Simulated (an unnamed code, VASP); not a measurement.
## Nb2SiB2 in VASP and in the unnamed code

```
Nb Si B
1.0
     4.06751    0.00000    0.00000
    -2.03375    3.52256    0.00000
     0.00000    0.00000    4.61787
Nb Si B
2 1 2
Direct
  0.33333 0.66667 0.24212
  0.66667 0.33333 0.75788
  0.00000 0.00000 0.50000
  0.33333 0.66667 0.74859
  0.66667 0.33333 0.25141
```

Change from the starting cell: species swapped into the Ce2SeO2 type (P-3m1, No. 164).

Alike in both runs: functional PBE; k mesh 12 × 12 × 8; occupations gaussian, width 0.1 eV; no spin polarisation.

The unnamed code relaxed the structure, and its values are those at the end. VASP's run is a single point on that final structure, the one shown.

|  | VASP | unnamed code |
| --- | --- | --- |
| version | VASP 6.6.1 | unnamed code |
| potentials or method | VASP PAW PBE potentials, release 64 (Nb_sv, Si, B) | scalar-relativistic, plane waves, PAW |
| plane-wave cutoff (eV) | 520 | 420 |
| valence electrons in the cell | 36 | 36 |

```tsv
	VASP	unnamed code	unnamed code less VASP
gap on the k mesh at the Fermi level (eV)	none	none	-
pressure (GPa)	-0.2	0.0	+0.25
```

A gap of «none» marks a metal or a gap that the smearing closes.

Cost of the runs:

|  | VASP | unnamed code |
| --- | --- | --- |
| wall time | not given | 85 s |
| run on | 1 core | 1 thread |
| processor | Intel Xeon 8259CL | Intel Xeon Platinum 8259CL (Skylake/Cascade Lake) |
| launch command | `mpirun -np 1 vasp_std > vasp.out` | `dft run input.yaml --threads 1 --pin off --max-ram 2560MiB --backend cpu --events-out ev --progress --plain --runs-dir out` |

Each run was timed once on a shared host, so it is rough. The unnamed code's time covers its whole relaxation, of 5 steps. The unnamed code was a development build. These times show the scale of the cost.
